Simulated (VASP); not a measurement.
# Zr (P6_3/mmc) in VASP: notebook

Runs on Zr. Level: RPBE. Tasks: single point.

Everything below comes from runs of VASP 6.6.1. Logs are shortened: lines on timing, memory, paths and dates and some standing lists are left out, and cuts for length are marked.

**1. The cell of the first run**

The structure is hexagonal, space group P6_3/mmc (No. 194). The conventional cell has a = 3.346 Å, b = 3.346 Å, c = 5.335 Å, α = 90.00°, β = 90.00°, γ = 120.00°. Within 4.3 Å of Zr (site symmetry -6m2) lie 12 Zr at 3.29 to 3.35 Å.

**2. Single point, RPBE, collinear spin (25.86 Å³/atom)**

File INCAR:

```
PREC = Accurate ; ENCUT = 520
EDIFF = 1E-6 ; ISMEAR = -1
SIGMA = 0.05 ; LREAL = F
LASPH = T ; NELM = 150
ALGO = Normal ; ISIF = 2
LWAVE = F ; LCHARG = T
ISPIN = 2 ; MAGMOM = 1 1
LORBIT = 11 ; LMAXMIX = 4
GGA = RP ; LELF = T
LVHAR = T ; NBANDS = 23
```

File KPOINTS:

```
regular mesh
0
Gamma
  18 18 10
```

File POSCAR:

```
Zr
1.0
    3.3458640551      0.0000000000      0.0000000000
   -1.6729320275      2.8976032693      0.0000000000
    0.0000000000      0.0000000000      5.3352530095
Zr
2
Direct
    0.3333333333      0.6666666667      0.2500000000
    0.6666666667      0.3333333333      0.7500000000
```

Potentials or basis: VASP PAW PBE potentials, release 64 (Zr_sv).

Run with:

```
> cat potpaw_PBE.64/Zr_sv/POTCAR > POTCAR
> mpirun -np 1 vasp_std > vasp.out
```

OUTCAR:

```text
PREC = Accurate
   ENCUT = 520
   EDIFF = 1E-6
   ISMEAR = -1
   LREAL = F
   LASPH = T
   NELM = 150
   ISIF = 2
   ISPIN = 2
   LORBIT = 11
   GGA = RP

 ion  position               nearest neighbor table
   1  0.333  0.667  0.250-   2 3.29   2 3.29   2 3.29   2 3.29   2 3.29   2 3.29
   2  0.667  0.333  0.750-   1 3.29   1 3.29   1 3.29   1 3.29   1 3.29   1 3.29

  LATTYP: Found a hexagonal cell.
 ALAT       =     3.3458640551
 C/A-ratio  =     1.5945815256

  Lattice vectors:

 A1 = (   3.3458640551,   0.0000000000,   0.0000000000)
 A2 = (  -1.6729320275,   2.8976032693,   0.0000000000)
 A3 = (   0.0000000000,   0.0000000000,   5.3352530095)

Analysis of symmetry for initial positions (statically):
=====================================================================
 Subroutine PRICEL returns:
 Original cell was already a primitive cell.

 Routine SETGRP: Setting up the symmetry group for a
 hexagonal supercell.

 Subroutine GETGRP returns: Found 24 space group operations
 (whereof 12 operations were pure point group operations)
 out of a pool of 24 trial point group operations.

The static configuration has the point symmetry D_3d.
 The point group associated with its full space group is D_6h.

Analysis of symmetry for dynamics (positions and initial velocities):
=====================================================================
 Subroutine PRICEL returns:
 Original cell was already a primitive cell.

 Routine SETGRP: Setting up the symmetry group for a
 hexagonal supercell.

 Subroutine GETGRP returns: Found 24 space group operations
 (whereof 12 operations were pure point group operations)
 out of a pool of 24 trial point group operations.

The dynamic configuration has the point symmetry D_3d.
 The point group associated with its full space group is D_6h.

Analysis of structural, dynamic, and magnetic symmetry:
=====================================================================
 Subroutine PRICEL returns:
 Original cell was already a primitive cell.

 Routine SETGRP: Setting up the symmetry group for a
 hexagonal supercell.

 Subroutine GETGRP returns: Found 24 space group operations
 (whereof 12 operations were pure point group operations)
 out of a pool of 24 trial point group operations.

The overall configuration has the point symmetry D_3d.
 The point group associated with its full space group is D_6h.

 Subroutine INISYM returns: Found 24 space group operations
 (whereof 12 operations are pure point group operations),
 and found     1 'primitive' translations

----------------------------------------------------------------------------------------

                                     Primitive cell

  volume of cell :      51.7252

  direct lattice vectors                    reciprocal lattice vectors
     3.345864055  0.000000000  0.000000000     0.298876459  0.172556404  0.000000000
    -1.672932027  2.897603269  0.000000000     0.000000000  0.345112808  0.000000000
     0.000000000  0.000000000  5.335253009     0.000000000  0.000000000  0.187432536

  length of vectors
     3.345864055  3.345864055  5.335253009     0.345112808  0.345112808  0.187432536

  position of ions in fractional coordinates (direct lattice)
     0.333333333  0.666666667  0.250000000
     0.666666667  0.333333333  0.750000000

  ion indices of the primitive-cell ions
   primitive index   ion index
                 1           1
                 2           2

----------------------------------------------------------------------------------------

 KPOINTS: regular mesh

Automatic generation of k-mesh.
 Grid dimensions read from file:
 generate k-points for:   18   18   10

 Generating k-lattice:

  Cartesian coordinates                     Fractional coordinates (reciprocal lattice)
     0.016604248  0.009586467  0.000000000     0.055555556  0.000000000  0.000000000
     0.000000000  0.019172934  0.000000000     0.000000000  0.055555556  0.000000000
     0.000000000  0.000000000  0.018743254     0.000000000  0.000000000  0.100000000

  Length of vectors
     0.019172934  0.019172934  0.018743254

  Shift w.r.t. Gamma in fractional coordinates (k-lattice)
     0.000000000  0.000000000  0.000000000

 Subroutine IBZKPT returns following result:
 ===========================================

 Found    222 irreducible k-points:

 Following reciprocal coordinates:
            Coordinates               Weight
  0.000000  0.000000  0.000000      1.000000
  0.055556  0.000000  0.000000      6.000000
  0.111111  0.000000  0.000000      6.000000
  0.166667 -0.000000  0.000000      6.000000
  0.222222 -0.000000  0.000000      6.000000
  0.277778  0.000000  0.000000      6.000000
[... 16 lines left out ...]
  0.333333  0.111111  0.000000     12.000000
  0.388889  0.111111  0.000000     12.000000
 [... further k-points ...]
   k-points           NKPTS =    222   k-points in BZ     NKDIM =    222   number of bands    NBANDS=     23
[... 29 lines left out ...]
   NUPDOWN=      -1.0000    fix difference up-down
   EMIN   =  10.00;   EMAX   =-10.00  energy-range for DOS
   EFERMI =   0.00;   METHOD = LEGACY
   ISMEAR =    -1;   SIGMA  =   0.05  broadening in eV -4-tet -1-fermi 0-gaus
   EFERMI_NEDOS =   21; number of points for ismear=-14 and -15
   IALGO  =     38    algorithm
   IMIX   =      4    mixing-type and parameters
     AMIX     =   0.40;   BMIX     =  1.00
     AMIX_MAG =   1.60;   BMIX_MAG =  1.00
  volume/ion in A,a.u.               =      25.86       174.53
  Fermi-wavevector in a.u.,A,eV,Ry     =   1.267393  2.395025 21.854821  1.606284
  Thomas-Fermi vector in A             =   2.400543
   LORBIT       =     11    0 simple, 1 ext, 2 COOP (PROOUT), +10 PAW based schemes
   GGA     = RP    functional components
   LHFCALC =     F    Hartree Fock is set to
   AEXX    =    0.0000 exact exchange contribution
   IVDW    =     0    specifies the selected vdW correction
   LEPSILON=     F    determine dielectric tensor
   LRPA    =     F    only Hartree local field effects (RPA)
 spin polarized calculation
  energy-cutoff  :      520.00
  volume of cell :       51.73
 maximum number of plane-waves:      1412
 NGX is ok and might be reduce to    28

 number of electron      24.0000000 magnetization      -0.0004463

 number of electron      24.0000000 magnetization       0.0005598

 Free energy of the ion-electron system (eV)
  ---------------------------------------------------
  ext. energy  EPLUGINS =         0.00000000
  ---------------------------------------------------
  free energy    TOTEN  =       -16.12880090 eV

  energy without entropy =      -16.11188720  energy(sigma->0) =      -16.12034405

 E-fermi :   7.9628     XC(G=0): -10.5366

 val. band max:        7.9598439598   @ k =   0.1111   0.0556   0.4000
 cond. band min:       7.9694067152   @ k =   0.1667  -0.0000   0.2000
 fundamental gap:      0.0095627555
 Fermi energy:         7.9627851644

 spin component 1

 k-point     1 :       0.0000    0.0000    0.0000
  band No.  band energies     occupation
      1     -41.1434      1.00000
      2     -41.0457      1.00000
      3     -19.4927      1.00000
      4     -18.8747      1.00000
      5     -18.8747      1.00000
      6     -18.7866      1.00000
[... 15 lines left out ...]
     22      18.1603      0.00000
     23      19.7589      0.00000
[... 575 lines left out ...]
      1     -41.0576      1.00000
      2     -41.0254      1.00000
      3     -19.3271      1.00000
      4     -19.2142      1.00000
      5     -19.1913      1.00000
      6     -19.0454      1.00000
[... 15 lines left out ...]
     22      16.1631      0.00000
     23      17.2447      0.00000

 [... further k-points ...]

 spin component 2

 k-point     1 :       0.0000    0.0000    0.0000
  band No.  band energies     occupation
      1     -41.1433      1.00000
      2     -41.0456      1.00000
      3     -19.4926      1.00000
      4     -18.8746      1.00000
      5     -18.8746      1.00000
      6     -18.7865      1.00000
[... 15 lines left out ...]
     22      18.1605      0.00000
     23      19.7593      0.00000
[... 575 lines left out ...]
      1     -41.0574      1.00000
      2     -41.0253      1.00000
      3     -19.3270      1.00000
      4     -19.2141      1.00000
      5     -19.1912      1.00000
      6     -19.0453      1.00000
[... 15 lines left out ...]
     22      16.1633      0.00000
     23      17.2449      0.00000

 [... further k-points ...]

------------------------ aborting loop because EDIFF is reached ----------------------------------------

  FORCE on cell =-STRESS in cart. coord.  units (eV):
  Direction    XX          YY          ZZ          XY          YZ          ZX
  --------------------------------------------------------------------------------------
  -------------------------------------------------------------------------------------
  Total       -1.9198462     -1.9198462     -1.9809143     -0.0000000      0.0000000      0.0000000
  in kB      -59.4668287    -59.4668287    -61.3584015     -0.0000000      0.0000000      0.0000000
  external PRESSURE =     -60.0973530 kB  Pullay stress =       0.0000000 kB

 VOLUME and BASIS-vectors are now :
 -----------------------------------------------------------------------------
  energy-cutoff  :      520.00
  volume of cell :       51.73
      direct lattice vectors                 reciprocal lattice vectors
     3.345864055  0.000000000  0.000000000     0.298876459  0.172556404  0.000000000
    -1.672932027  2.897603269  0.000000000     0.000000000  0.345112808  0.000000000
     0.000000000  0.000000000  5.335253009     0.000000000  0.000000000  0.187432536

 POSITION                                       TOTAL-FORCE (eV/Angst)
 -----------------------------------------------------------------------------------
     -0.00000      1.93174      1.33381        -0.000000      0.000000      0.000000
      1.67293      0.96587      4.00144         0.000000     -0.000000      0.000000
 -----------------------------------------------------------------------------------
    total drift:                               -0.000000      0.000000     -0.000000

  FREE ENERGIE OF THE ION-ELECTRON SYSTEM (eV)
  ---------------------------------------------------
  free  energy   TOTEN  =       -16.1288009027 eV

  energy  without entropy=      -16.1118871955  energy(sigma->0) =      -16.12034405

 total charge

# of ion       s       p       d       tot
------------------------------------------
    1        2.213   5.960   1.522   9.695
    2        2.213   5.960   1.522   9.695
--------------------------------------------------
tot          4.426  11.920   3.044  19.390

 magnetization (x)

# of ion       s       p       d       tot
------------------------------------------
    1        0.000   0.000   0.000   0.000
    2        0.000   0.000   0.000   0.000
--------------------------------------------------
tot          0.000   0.000   0.000   0.000
```

Run time: 7.1 min. Hardware: 1 thread of Intel Xeon Platinum 8259CL at 2.50GHz (Skylake/Cascade Lake), shared host; peak memory 0.46 GiB.

Results:

* Free energy: -16.1288 eV
* Pressure: -6.0 GPa
* Band gap on the k mesh: zero (filled and empty bands overlap)
* Net moment: 0.00 μB per cell
* Valence electrons inside the program's atomic spheres: Zr 9.70

Caveat: the cell stands under tension; the PAW data sets were made with another functional, which shifts forces and pressure a little.

**3. Single point, RPBE, collinear spin (23.95 Å³/atom)**

This run uses another cell than the first one, of 23.95 Å³/atom.

File INCAR:

```
SYSTEM = Zr
PREC = Accurate
ENCUT = 520
EDIFF = 1E-6
ISMEAR = -1
SIGMA = 0.05
LREAL = .FALSE.
LASPH = .TRUE.
NELM = 150
ALGO = Normal
ISIF = 2
LWAVE = .FALSE.
LCHARG = .FALSE.
ISPIN = 2
MAGMOM = 1 1
LORBIT = 11
LMAXMIX = 4
GGA = RP
NBANDS = 23
```

File KPOINTS:

```
Automatic mesh
0
G
  18 18 10
  0 0 0
```

File POSCAR:

```
Zr
1.0
    3.2611219489      0.0000000000      0.0000000000
   -1.6305609744      2.8242144526      0.0000000000
    0.0000000000      0.0000000000      5.2001248126
Zr
2
Direct
    0.3333333333      0.6666666667      0.2500000000
    0.6666666667      0.3333333333      0.7500000000
```

Potentials or basis: VASP PAW PBE potentials, release 64 (Zr_sv).

Run with:

```
> cat potpaw_PBE.64/Zr_sv/POTCAR > POTCAR
> mpirun -np 1 vasp_std > vasp.out
```

Run time: 11 min. Hardware: 1 thread of Intel Xeon 8259CL, shared host; peak memory 0.39 GiB.

The run converged. Its results:

| Item | Value |
| --- | --- |
| Free energy | -16.2025 eV |
| Pressure | 0.0 GPa |
| Band gap on the k mesh | zero (filled and empty bands overlap) |
| Net moment | 0.00 μB per cell |
| Valence electrons inside the program's atomic spheres | Zr 9.78 |

Stress tensor (GPa, compression positive):
```
0.00 0.00 0.00
0.00 0.00 0.00
0.00 0.00 0.13
```

Levels at points of the mesh, in eV from the Fermi level:
Spin up:
```csv
k point,band 10,band 11,band 12,band 13,band 14,band 15
"(0.00, 0.00, 0.00)",-2.95,0.87,0.87,0.99,1.03,1.53
"(0.50, 0.00, 0.00)",-2.46,-2.06,-0.28,0.56,0.75,1.41
"(0.00, 0.00, 0.50)",-3.93,0.04,0.04,0.78,0.78,0.78
"(0.50, 0.00, 0.50)",-2.78,-1.01,-1.01,1.51,1.51,2.16
```
Spin down:
| k point | band 10 | band 11 | band 12 | band 13 | band 14 | band 15 |
| --- | --- | --- | --- | --- | --- | --- |
| (0.00, 0.00, 0.00) | -2.95 | 0.87 | 0.87 | 0.99 | 1.03 | 1.53 |
| (0.50, 0.00, 0.00) | -2.46 | -2.06 | -0.28 | 0.56 | 0.75 | 1.41 |
| (0.00, 0.00, 0.50) | -3.93 | 0.04 | 0.04 | 0.78 | 0.78 | 0.78 |
| (0.50, 0.00, 0.50) | -2.78 | -1.00 | -1.00 | 1.51 | 1.51 | 2.16 |

Caveat: the PAW data sets were made with another functional, which shifts forces and pressure a little.

**4. Single point, RPBE, collinear spin (22.03 Å³/atom)**

This run uses another cell than the first one, of 22.03 Å³/atom.

File INCAR:

```
SYSTEM = Zr
  PREC = Accurate
  ENCUT = 520
  EDIFF = 1E-7
  ISMEAR = -1
  SIGMA = 0.05
  LREAL = .False.
  LASPH = .True.
  NELM = 150
  ALGO = Normal
  ISIF = 2
  LWAVE = .False.
  LCHARG = .True.
  ISPIN = 2
  MAGMOM = 1 1
  LORBIT = 11
  LMAXMIX = 4
  GGA = RP
  LELF = .True.
  LVHAR = .True.
  NBANDS = 23
```

File KPOINTS:

```
regular mesh
0
Gamma
  18 18 10
  0 0 0
```

File POSCAR:

```
Zr
1.0
    3.1717307684      0.0000000000      0.0000000000
   -1.5858653842      2.7467994194      0.0000000000
    0.0000000000      0.0000000000      5.0575832876
Zr
2
Direct
    0.3333333333      0.6666666667      0.2500000000
    0.6666666667      0.3333333333      0.7500000000
```

Run with:

```
> cat potpaw_PBE.64/Zr_sv/POTCAR > POTCAR
> mpirun -np 1 vasp_std > vasp.out
```

Wall time 7.6 min (1 thread of AMD EPYC (Zen 4), shared host); peak memory 0.37 GiB.

It converged, with:

| Quantity | Value |
| --- | --- |
| Free energy | -16.1033 eV |
| Pressure | 8.6 GPa |
| Band gap on the k mesh | zero (filled and empty bands overlap) |
| Net moment | 0.00 μB per cell |
| Valence electrons inside the program's atomic spheres | Zr 9.89 |

Stress tensor (GPa, compression positive):
```
8.33 0.00 0.00
0.00 8.33 0.00
0.00 0.00 9.09
```

Levels at points of the mesh, in eV from the Fermi level:
Spin up:
| k point | band 8 | band 9 | band 10 | band 11 | band 12 | band 13 | band 14 | band 15 | band 16 | band 17 |
| --- | --- | --- | --- | --- | --- | --- | --- | --- | --- | --- |
| (0.00, 0.00, 0.00) | -26.20 | -5.75 | -3.18 | 0.87 | 0.87 | 1.02 | 1.36 | 1.62 | 1.62 | 2.25 |
| (0.50, 0.00, 0.00) | -26.33 | -2.77 | -2.58 | -2.31 | -0.10 | 0.53 | 0.84 | 1.56 | 5.21 | 5.65 |
| (0.00, 0.00, 0.50) | -26.29 | -3.98 | -3.98 | 0.03 | 0.03 | 0.78 | 0.78 | 0.78 | 0.78 | 4.19 |
| (0.50, 0.00, 0.50) | -26.47 | -3.03 | -3.03 | -1.17 | -1.17 | 1.83 | 1.83 | 2.32 | 2.32 | 5.46 |
Spin down:
```tsv
k point	band 9	band 10	band 11	band 12	band 13	band 14	band 15	band 16
(0.00, 0.00, 0.00)	-5.75	-3.18	0.87	0.87	1.02	1.36	1.62	1.62
(0.50, 0.00, 0.00)	-2.77	-2.58	-2.31	-0.10	0.53	0.84	1.56	5.21
(0.00, 0.00, 0.50)	-3.98	-3.98	0.03	0.03	0.78	0.78	0.78	0.78
(0.50, 0.00, 0.50)	-3.03	-3.03	-1.17	-1.17	1.83	1.83	2.32	2.32
```

Caveat: the cell stands under pressure; the PAW data sets were made with another functional, which shifts forces and pressure a little.

**5. Single point, RPBE, collinear spin**

This run uses another cell than the first one, of 23.95 Å³/atom.

File INCAR:

```
  ALGO = Normal
  EDIFF = 1E-6
  ENCUT = 520
  GGA = RP
  ISIF = 2
  ISMEAR = -1
  ISPIN = 2
  LASPH = True
  LCHARG = False
  LMAXMIX = 4
  LORBIT = 11
  LREAL = False
  LWAVE = False
  MAGMOM = 1 1
  NBANDS = 23
  NELM = 150
  PREC = Accurate
  SIGMA = 0.05
```

File KPOINTS:

```
k-points
0
Gamma
  18 18 10
```

File POSCAR:

```
Zr
1.0
    3.2611219489      0.0000000000      0.0000000000
   -1.6305609744      2.8242144526      0.0000000000
    0.0000000000      0.0000000000      5.2001248126
Zr
2
Direct
    0.3333333333      0.6666666667      0.2500000000
    0.6666666667      0.3333333333      0.7500000000
```

Run with:

```
> cat potpaw_PBE.64/Zr_sv/POTCAR > POTCAR
> mpirun -np 1 vasp_std > vasp.out
```

Run time: 3.6 min. Hardware: 1 thread of Intel Xeon (Emerald Rapids), shared host; peak memory 0.42 GiB.

It converged, with:

```yaml
Free_energy: -16.2025 eV
Pressure: 0.0 GPa
Band_gap_on_the_k_mesh: zero (filled and empty bands overlap)
Net_moment: 0.00 μB per cell
Valence_electrons_inside_the_program's_atomic_spheres: Zr 9.78
```

Stress tensor (GPa, compression positive):
```
0.00 0.00 0.00
0.00 0.00 0.00
0.00 0.00 0.13
```

Levels at points of the mesh, in eV from the Fermi level:
Spin up:
```tsv
k point	band 9	band 10	band 11	band 12	band 13	band 14	band 15	band 16
(0.00, 0.00, 0.00)	-5.60	-2.95	0.87	0.87	0.99	1.03	1.53	1.53
(0.50, 0.00, 0.00)	-2.47	-2.46	-2.06	-0.28	0.56	0.75	1.41	4.73
(0.00, 0.00, 0.50)	-3.93	-3.93	0.04	0.04	0.78	0.78	0.78	0.78
(0.50, 0.00, 0.50)	-2.78	-2.78	-1.01	-1.01	1.51	1.51	2.16	2.16
```
Spin down:
```tsv
k point	band 10	band 11	band 12	band 13	band 14	band 15
(0.00, 0.00, 0.00)	-2.95	0.87	0.87	0.99	1.03	1.53
(0.50, 0.00, 0.00)	-2.46	-2.06	-0.28	0.56	0.75	1.41
(0.00, 0.00, 0.50)	-3.93	0.04	0.04	0.78	0.78	0.78
(0.50, 0.00, 0.50)	-2.78	-1.00	-1.00	1.51	1.51	2.16
```

Caveat: the PAW data sets were made with another functional, which shifts forces and pressure a little.

**6. Overview**

```tsv
cell	gap on the mesh (eV)	pressure (GPa)	moment (μB)
a = 3.346, b = 3.346, c = 5.335 Å, angles 90.0, 90.0, 120.0°, 2 atoms	none	-6.0	0.00
a = 3.261, b = 3.261, c = 5.200 Å, angles 90.0, 90.0, 120.0°, 2 atoms	none	0.0	0.00
a = 3.172, b = 3.172, c = 5.058 Å, angles 90.0, 90.0, 120.0°, 2 atoms	none	8.6	0.00
```

Alike in all rows: task single point; level RPBE; potentials or basis VASP PAW PBE potentials, release 64 (Zr_sv); spin collinear; k mesh 18 × 18 × 10; cutoff (eV) 520; smearing fermi-dirac 0.05 eV.

Caveats: the PAW data sets were made with another functional, which shifts forces and pressure a little; the cell stands under tension (at least some runs); the cell stands under pressure (at least some runs).

Total energies depend on the potentials used, so only differences within one code and one set of settings carry meaning.
